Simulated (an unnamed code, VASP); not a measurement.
# Two plane-wave programs on BAs

```
CELL_PARAMETERS angstrom
0.00000 2.38850 2.38850
2.38850 0.00000 2.38850
2.38850 2.38850 0.00000
ATOMIC_POSITIONS crystal
B 0.00000 0.00000 0.00000
As 0.75000 0.75000 0.75000
```

Alike in both runs: task relaxation of cell and atoms; functional r2SCAN; k mesh 6 × 6 × 6; no spin polarisation.

|  | VASP | unnamed code |
| --- | --- | --- |
| version | VASP 6.6.1 | unnamed code |
| potentials or method | VASP PAW PBE potentials, release 64 (B, As), cutoff 550 eV | plane waves, PAW |
| occupations | gaussian, width 0.01 eV | fixed |
| valence electrons in the cell | 8 | 18 |

```tsv
	VASP	unnamed code	unnamed code less VASP
relaxed volume (Å³/atom)	13.71	13.69	-0.022
relaxed length of the cell vector where the two differ most in proportion (Å)	3.385	3.383	-0.0018
```

VASP's potentials were made for PBE, not for r2SCAN. VASP's potentials hold 8 valence electrons a cell and the unnamed code's 18, so a difference there can come from the potentials and not from the codes.
